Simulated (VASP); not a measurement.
Here is a VASP 6.6.1 calculation.

INCAR

```
SYSTEM = CdTeH2
PREC = Accurate
ENCUT = 400
EDIFF = 1E-6
ISMEAR = 0
SIGMA = 0.05
LREAL = .False.
LASPH = .True.
NELM = 120
ALGO = Normal
ISIF = 2
LWAVE = .False.
LCHARG = .True.
LDIPOL = .True.
IDIPOL = 3
DIPOL = 0.5 0.5 0.258
GGA = PE
IVDW = 12
LELF = .True.
LVHAR = .True.
LVACPOTAV = .True.
NBANDS = 18
GGA_COMPAT = .False.
NELMDL = -8
```

The input KPOINTS:

```
regular mesh
0
Gamma
  6 6 1
  0 0 0
```

File POSCAR:

```
CdTeH2
1.0
    4.6795477151      0.0000000000      0.0000000000
   -2.3397738575      4.0526071995      0.0000000000
    0.0000000000      0.0000000000     18.5299487853
Cd Te H
1 1 2
Direct
    0.3333333333      0.6666666667      0.2444663414
    0.6666666667      0.3333333333      0.2158667596
   -0.0728543344      0.0728543344      0.2860206926
    0.0728543344     -0.0728543344      0.2860206926
```

Potentials or basis: VASP PAW PBE potentials, release 64 (Cd, Te, H).

Command:

```sh
$ cat potpaw_PBE.64/Cd/POTCAR potpaw_PBE.64/Te/POTCAR potpaw_PBE.64/H/POTCAR > POTCAR
$ mpirun -np 1 vasp_std > vasp.out
```

**Question.** Estimate the largest force.

**Answer.** 3.713 eV/Å.

**Question.** Estimate the band gap on the k mesh.

**Answer.** 1.64 eV (least direct gap 2.04 eV).

**Question.** Predict the dispersion energy per atom.

**Answer.** -0.126 eV.

Forces on the atoms (eV/Å):
```
Cd   0.093 -0.054 -0.233
Te   0.156 -0.090 -0.300
H    2.955 -1.706  0.224
H   -3.204  1.850  0.309
```

Caveat: spin-orbit coupling is left out, which moves the levels of the heavy elements.

Timing: the PBE+D3(BJ) single point behind this (4 atoms in its input) took 1.8 min of wall time on one MPI rank of Intel Xeon 6975P-C (Granite Rapids). The host was shared with other jobs, which can slow a run.
